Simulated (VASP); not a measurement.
Crystal: MnO (zincblende type).

```xyz
2
Lattice="0.0000 2.4002 2.4002 2.4002 0.0000 2.4002 2.4002 2.4002 0.0000" Properties=species:S:1:pos:R:3 pbc="T T T"
Mn    0.0000    0.0000    0.0000
O     1.2001    1.2001    1.2001
```

Base run:

| Property | Result |
| --- | --- |
| Program | VASP 6.6.1 |
| Functional | LDA |
| Potentials or basis | VASP PAW LDA potentials, release 64 (Mn_pv, O) |
| Cutoff | 520 eV |
| k mesh | 14 × 14 × 14 |
| Occupations | fermi-dirac, width 0.05 eV |
| Spin | collinear spin, ferromagnetic start |
| Starting moments | [4.0, 0.0] μB |

Its results: pressure -11.7 GPa; net moment 4.82 μB per cell; site moments Mn +4.27; O +0.19 μB.

Q: The run is repeated on the same cell with these changes: functional from LDA to PBEsol; potentials or basis from VASP PAW LDA potentials, release 64 (Mn_pv, O) to VASP PAW PBE potentials, release 64 (Mn_pv, O). What comes out?

A: Pressure -4.5 GPa; net moment 4.99 μB per cell; site moments Mn +4.41; O +0.19 μB.

Caveats: the cell stands under tension; a cell with one magnetic atom can't hold antiferromagnetic order, which such compounds often take; the PAW data sets were made with another functional, which shifts forces and pressure a little (at least some runs).

Wall-clock times with 2 atoms in the input: LDA single point, 2.3 min; PBEsol single point, 2.5 min. They ran on one MPI rank of Intel Xeon Platinum 8375C (Ice Lake). Launch command: `mpirun -np 1 vasp_std > vasp.out`. Each time covers all that its run computed. The hosts were shared with other jobs.
